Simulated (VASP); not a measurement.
# BeSnSb2 (P1) in VASP: relaxation of cell and atoms with PBEsol

Aim: the relaxation of cell and atoms of BeSnSb2 with PBEsol.

All numbers are computed with VASP 6.6.1; they aren't measurements. Logs are shortened: lines on timing, memory, paths and dates and some standing lists are left out, and cuts for length are marked.

### 1 The cell of the first run

The typed cell holds 8 atoms: a = 8.683 Å, b = 4.331 Å, c = 6.025 Å, α = 90.30°, β = 90.32°, γ = 90.25°.

### 2 Relaxation of cell and atoms, PBEsol

File INCAR:

```
PREC = Accurate ; ENCUT = 600
EDIFF = 1E-7 ; ISMEAR = -1
SIGMA = 0.05 ; LREAL = False
LASPH = True ; NELM = 100
ALGO = Normal ; ISIF = 3
LWAVE = False ; LCHARG = False
GGA = PS ; IBRION = 2
NSW = 100 ; EDIFFG = -0.01
```

File KPOINTS:

```
Automatic mesh
0
Gamma
  2 4 4
```

File POSCAR:

```
BeSnSb2
1.0
    8.6830411572     -0.0190638489     -0.0241848682
   -0.0095319244      4.3305032240     -0.0113825835
   -0.0169661842     -0.0159702345      6.0253109248
Be Sb Sn
2 4 2
Direct
    0.0028745768      0.0310813641     -0.0122476653
    0.5154005155     -0.0813913854     -0.0213936068
    0.0022826211      0.5333851938      0.2140966329
    0.2374504752     -0.0309882848      0.8316319040
    0.4888411034      0.4728123549      0.1896483579
    0.7396380776     -0.0309611198      0.7877733951
    0.2489169411      0.5003207273      0.4603707315
    0.7396594937      0.4534560012      0.5491802890
```

Potentials or basis: VASP PAW PBE potentials, release 64 (Be, Sb, Sn_d).

Started as:

```
$ cat potpaw_PBE.64/Be/POTCAR potpaw_PBE.64/Sb/POTCAR potpaw_PBE.64/Sn_d/POTCAR > POTCAR
$ mpirun -np 1 vasp_std > vasp.out
```

OUTCAR:

```text
PREC = Accurate
   ENCUT = 600
   EDIFF = 1E-7
   ISMEAR = -1
   LREAL = False
   LASPH = True
   NELM = 100
   ISIF = 3
   GGA = PS
   IBRION = 2
   NSW = 100
   EDIFFG = -0.01

 ion  position               nearest neighbor table
   1  0.003  0.031  0.988-   4 2.26   3 2.56   3 2.56   6 2.59
   2  0.515  0.919  0.979-   6 2.28   5 2.33   4 2.58   5 2.72
   3  0.002  0.533  0.214-   1 2.56   1 2.56   7 2.60   8 3.07   4 3.62
   4  0.237  0.969  0.832-   1 2.26   2 2.58   7 3.01   7 3.22   3 3.62   5 3.75   5 3.75
   5  0.489  0.473  0.190-   2 2.33   7 2.66   2 2.72   8 3.06   4 3.75   4 3.75
   6  0.740  0.969  0.788-   2 2.28   8 2.55   1 2.59   8 2.65
   7  0.249  0.500  0.460-   3 2.60   5 2.66   4 3.01   4 3.22
   8  0.740  0.453  0.549-   6 2.55   6 2.65   5 3.06   3 3.07

  LATTYP: Found a triclinic cell.
 ALAT       =     9.6860485721
 B/A-ratio  =     0.4470892998
 C/A-ratio  =     0.6220654306
 COS(alpha) =     0.0052727229
 COS(beta)  =     0.0073732363
 COS(gamma) =     0.4431545265

  Lattice vectors:

 A1 = (  -8.6735092328,  -4.3114393751,   0.0355674517)
 A2 = (   0.0095319244,  -4.3305032240,   0.0113825835)
 A3 = (  -0.0169661842,  -0.0159702345,   6.0253109248)

Analysis of symmetry for initial positions (statically):
=====================================================================
 Subroutine PRICEL returns:
 Original cell was already a primitive cell.

 Routine SETGRP: Setting up the symmetry group for a
 triclinic supercell.

 Subroutine GETGRP returns: Found  1 space group operations
 (whereof  1 operations were pure point group operations)
 out of a pool of  2 trial point group operations.

The static configuration has the point symmetry C_1 .

Analysis of symmetry for dynamics (positions and initial velocities):
=====================================================================
 Subroutine PRICEL returns:
 Original cell was already a primitive cell.

 Routine SETGRP: Setting up the symmetry group for a
 triclinic supercell.

 Subroutine GETGRP returns: Found  1 space group operations
 (whereof  1 operations were pure point group operations)
 out of a pool of  2 trial point group operations.

The dynamic configuration has the point symmetry C_1 .

 Subroutine INISYM returns: Found  1 space group operations
 (whereof  1 operations are pure point group operations),
 and found     1 'primitive' translations

----------------------------------------------------------------------------------------

                                     Primitive cell
[... 101 lines left out ...]
   NSW    =    100    number of steps for IOM
   IBRION =      2    ionic relax: 0-MD 1-quasi-New 2-CG
   NFREE  =      1    steps in history (QN), initial steepest desc. (CG)
   ISIF   =      3    stress and relaxation
   ISYM   =      2    0-nonsym 1-usesym 2-fastsym
   POTIM  = 0.5000    time-step for ionic-motion
   TEBEG  =    0.0;   TEEND  =   0.0 temperature during run
   PSTRESS=    0.0 pullay stress
   NELECT =      52.0000    total number of electrons
   NUPDOWN=      -1.0000    fix difference up-down
   EMIN   =  10.00;   EMAX   =-10.00  energy-range for DOS
   EFERMI =   0.00;   METHOD = LEGACY
   ISMEAR =    -1;   SIGMA  =   0.05  broadening in eV -4-tet -1-fermi 0-gaus
   EFERMI_NEDOS =   21; number of points for ismear=-14 and -15
   IALGO  =     38    algorithm
   IMIX   =      4    mixing-type and parameters
     AMIX     =   0.40;   BMIX     =  1.00
     AMIX_MAG =   1.60;   BMIX_MAG =  1.00
  volume/ion in A,a.u.               =      28.32       191.11
  Fermi-wavevector in a.u.,A,eV,Ry     =   1.002341  1.894150 13.669607  1.004688
  Thomas-Fermi vector in A             =   2.134822
   LORBIT       =      0    0 simple, 1 ext, 2 COOP (PROOUT), +10 PAW based schemes
   GGA     = PS    functional components
   LHFCALC =     F    Hartree Fock is set to
   AEXX    =    0.0000 exact exchange contribution
   IVDW    =     0    specifies the selected vdW correction
   LEPSILON=     F    determine dielectric tensor
   LRPA    =     F    only Hartree local field effects (RPA)
 conjugate gradient relaxation of ions
 non-spin polarized calculation
  energy-cutoff  :      600.00
  volume of cell :      226.56
 maximum number of plane-waves:      7602
 NGX is ok and might be reduce to    70
   NGX = 35   NGY = 17   NGZ = 25

--------------------------------------- Ionic step        1  -------------------------------------------

 number of electron      52.0000003 magnetization

 Free energy of the ion-electron system (eV)
  ---------------------------------------------------
  ext. energy  EPLUGINS =         0.00000000
  ---------------------------------------------------
  free energy    TOTEN  =       -32.22720541 eV

  energy without entropy =      -32.21440085  energy(sigma->0) =      -32.22080313

------------------------ aborting loop because EDIFF is reached ----------------------------------------

  FORCE on cell =-STRESS in cart. coord.  units (eV):
  Direction    XX          YY          ZZ          XY          YZ          ZX
  --------------------------------------------------------------------------------------
  -------------------------------------------------------------------------------------
  Total        3.9637282      2.9449189      1.5293228     -0.4178083     -1.8655455     -1.2527349
  in kB       28.0306587     20.8258519     10.8150521     -2.9546529    -13.1927489     -8.8590797
  external PRESSURE =      19.8905209 kB  Pullay stress =       0.0000000 kB
[... 107 lines left out ...]
  FREE ENERGIE OF THE ION-ELECTRON SYSTEM (eV)
  ---------------------------------------------------
  free  energy   TOTEN  =       -33.6202040727 eV

  energy  without entropy=      -33.6151856307  energy(sigma->0) =      -33.61769485

[... ionic steps 4 to 25 ...]

--------------------------------------- Ionic step       26  -------------------------------------------

 number of electron      52.0000004 magnetization

------------------------ aborting loop because EDIFF is reached ----------------------------------------
[... 79 lines left out ...]
--------------------------------------- Ionic step       28  -------------------------------------------

 number of electron      52.0000004 magnetization

 Free energy of the ion-electron system (eV)
  ---------------------------------------------------
  ext. energy  EPLUGINS =         0.00000000
  ---------------------------------------------------
  free energy    TOTEN  =       -34.13086322 eV

  energy without entropy =      -34.12424975  energy(sigma->0) =      -34.12755648

 E-fermi :   5.3436     XC(G=0):  -9.1324

 val. band max:        5.3337775861   @ k =   0.0000   0.0000   0.5000
 cond. band min:       5.5590720596   @ k =   0.0000   0.0000   0.0000
 fundamental gap:      0.2252944735
 Fermi energy:         5.3435927503

 k-point     1 :       0.0000    0.0000    0.0000
  band No.  band energies     occupation
      1     -16.0466      2.00000
      2     -16.0448      2.00000
      3     -16.0347      2.00000
      4     -16.0346      2.00000
      5     -16.0339      2.00000
      6     -16.0319      2.00000
[... 704 lines left out ...]
  FREE ENERGIE OF THE ION-ELECTRON SYSTEM (eV)
  ---------------------------------------------------
  free  energy   TOTEN  =       -34.1308632190 eV

  energy  without entropy=      -34.1242497472  energy(sigma->0) =      -34.12755648

 reached required accuracy - stopping structural energy minimisation
```

OSZICAR:

```text
N       E                     dE             d eps       ncg     rms          rms(c)
DAV:   1     0.450883774264E+03    0.45088E+03   -0.23692E+04  1240   0.185E+03
DAV:   2     0.291546384362E+02   -0.42173E+03   -0.41434E+03  1269   0.438E+02
[... 270 lines left out ...]
       N       E                     dE             d eps       ncg     rms          rms(c)
DAV:   1    -0.341308607110E+02   -0.55021E-04   -0.10800E-02  1352   0.549E-01    0.407E-02
DAV:   2    -0.341308768780E+02   -0.16167E-04   -0.48159E-04  1786   0.180E-01    0.218E-02
DAV:   3    -0.341308653256E+02    0.11552E-04   -0.18854E-05  1761   0.422E-02    0.108E-02
DAV:   4    -0.341308629534E+02    0.23722E-05   -0.84433E-06  1658   0.236E-02    0.190E-03
DAV:   5    -0.341308631943E+02   -0.24092E-06   -0.20351E-06  1457   0.139E-02    0.125E-03
DAV:   6    -0.341308632190E+02   -0.24688E-07   -0.88763E-08   935   0.378E-03
  28 F= -.34130863E+02 E0= -.34127556E+02  d E =-.576022E-04
```

CONTCAR:

```text
BeSnSb2
   1.00000000000000
     8.6418959156369954   -0.0003458792465111    0.0016379650700767
    -0.0005264203041902    4.3195484623899434    0.0005650521691164
    -0.0005678477589715   -0.0004652448709793    5.9779309506806051
  Be              Sb              Sn
     2     4     2
Direct
     0.9968079758637516    0.9809668725491348    0.9997336262674283
     0.4967876222749620    0.9801067033028079    0.9998277386512422
     0.9969374662336574    0.4810317421112548    0.1989397653058596
     0.2468337656621925    0.9808927498245396    0.8009253574387754
     0.4970417802283151    0.4801778781983099    0.1988797281491150
     0.7467241505476450    0.9818374179157409    0.8009810112248757
     0.2469893800699104    0.4808493289091806    0.4998222109755041
     0.7469416635195599    0.4818521584890286    0.4999506002871945

  0.00000000E+00  0.00000000E+00  0.00000000E+00
  0.00000000E+00  0.00000000E+00  0.00000000E+00
  0.00000000E+00  0.00000000E+00  0.00000000E+00
  0.00000000E+00  0.00000000E+00  0.00000000E+00
  0.00000000E+00  0.00000000E+00  0.00000000E+00
  0.00000000E+00  0.00000000E+00  0.00000000E+00
  0.00000000E+00  0.00000000E+00  0.00000000E+00
  0.00000000E+00  0.00000000E+00  0.00000000E+00
```

Run time: 38 min. Hardware: 1 thread of AMD EPYC 9R45 (Zen 5), shared host; peak memory 0.44 GiB.

Results:

```
Free energy                           : -34.1309 eV
Relaxed volume                        : 27.89 Å³/atom
Relaxed cell                          : a = 8.642 Å, b = 4.320 Å, c = 5.978 Å, α = 90.00°, β = 89.99°, γ = 90.01°
Space group after relaxing (to 0.1 Å) : P-4m2 (No. 115)
Energy gained by relaxing             : 238.0 meV/atom
Ionic steps                           : 28
Pressure after relaxing               : 0.0 GPa
Largest force after relaxing          : 0.008 eV/Å
Band gap on the k mesh                : zero (bands 26 and 27 overlap by 0.60 eV)
```

Forces on the atoms (eV/Å):
```
Be  -0.001  0.002  0.004
Be  -0.001  0.004  0.002
Sb   0.000 -0.001 -0.003
Sb   0.000 -0.001  0.000
Sb  -0.004  0.002 -0.001
Sb   0.006 -0.006  0.001
Sn  -0.001  0.002 -0.001
Sn   0.000 -0.002 -0.002
```

The path:
| step | energy change (eV) | largest force (eV/Å) | pressure (GPa) | volume (Å³) |
| --- | --- | --- | --- | --- |
| 1 | 0.0000 | 3.9184 | 1.99 | 226.56 |
| 2 | -1.3787 | 1.0761 | -2.77 | 238.23 |
| 3 | -1.3930 | 0.8669 | -3.05 | 239.64 |
| 4 | -1.7481 | 0.5552 | 0.09 | 222.52 |
| 5 | -1.7493 | 0.5352 | 0.33 | 221.53 |
| 6 | -1.8144 | 0.4428 | 0.25 | 221.65 |
| 7 | -1.8170 | 0.4313 | 0.26 | 221.67 |
| 8 | -1.8465 | 0.2132 | -0.11 | 223.30 |
| 9 | -1.8495 | 0.2677 | -0.26 | 224.01 |
| 10 | -1.8625 | 0.1804 | 0.02 | 222.91 |
| 11 | -1.8684 | 0.1996 | 0.38 | 221.57 |
| 12 | -1.8771 | 0.1421 | 0.03 | 223.04 |
| 13 | -1.8777 | 0.1634 | -0.09 | 223.57 |
| 14 | -1.8845 | 0.1271 | -0.16 | 223.82 |
| 15 | -1.8918 | 0.1279 | -0.32 | 224.45 |
| 16 | -1.8970 | 0.0983 | -0.03 | 223.25 |
| 17 | -1.8983 | 0.0947 | 0.19 | 222.33 |
| 18 | -1.9005 | 0.0618 | 0.08 | 222.82 |
| 19 | -1.9014 | 0.0643 | -0.04 | 223.36 |
| 20 | -1.9021 | 0.0428 | -0.02 | 223.30 |
| 21 | -1.9022 | 0.0468 | -0.01 | 223.27 |
| 22 | -1.9029 | 0.0353 | 0.02 | 223.13 |
| 23 | -1.9030 | 0.0369 | 0.05 | 223.01 |
| 24 | -1.9034 | 0.0256 | -0.03 | 223.31 |
| 25 | -1.9034 | 0.0205 | -0.06 | 223.45 |
| 26 | -1.9036 | 0.0218 | 0.02 | 223.12 |
| 27 | -1.9036 | 0.0192 | 0.01 | 223.17 |
| 28 | -1.9037 | 0.0084 | 0.01 | 223.15 |

Final structure:
```
Be Sb Sn
1.0
     8.64190   -0.00035    0.00164
    -0.00053    4.31955    0.00057
    -0.00057   -0.00047    5.97793
Be Sb Sn
2 4 2
Direct
  0.99681 0.98097 0.99973
  0.49679 0.98011 0.99983
  0.99694 0.48103 0.19894
  0.24683 0.98089 0.80093
  0.49704 0.48018 0.19888
  0.74672 0.98184 0.80098
  0.24699 0.48085 0.49982
  0.74694 0.48185 0.49995
```

Levels at points of the mesh, in eV from the Fermi level:
```
           k point  band 23  band 24  band 25  band 26  band 27  band 28  band 29  band 30
(0.00, 0.00, 0.00)    -1.20    -0.45     0.22     0.22     0.49     1.84     2.06     2.24
(0.50, 0.00, 0.00)    -1.24    -1.24    -0.17    -0.16     1.43     1.43     2.27     2.28
(0.00, 0.50, 0.00)    -2.49    -1.75    -1.25    -1.20    -0.38     1.04     1.04     2.05
(0.50, 0.50, 0.00)    -2.39    -2.39    -1.91    -1.91     1.12     1.12     2.23     2.23
(0.00, 0.00, 0.50)    -1.28    -1.15    -1.09    -0.56    -0.01     1.22     1.37     2.17
(0.50, 0.00, 0.50)    -1.48    -1.48    -1.20    -1.20     1.58     1.58     2.70     2.71
(0.00, 0.50, 0.50)    -1.28    -1.16    -1.09    -0.56    -0.01     2.17     2.90     3.18
(0.50, 0.50, 0.50)    -2.05    -2.05    -1.23    -1.23     2.01     2.01     2.76     2.76
```

Caveat: the k points lie up to 0.36 Å⁻¹ apart in the final cell, too coarse for converged energies and pressures of a metal; the PAW data sets were made with another functional, which shifts forces and pressure a little; spin-orbit coupling is left out, which moves the levels of the heavy elements.

The gap in the log of VASP goes by the Fermi energy; the results here count the filled bands.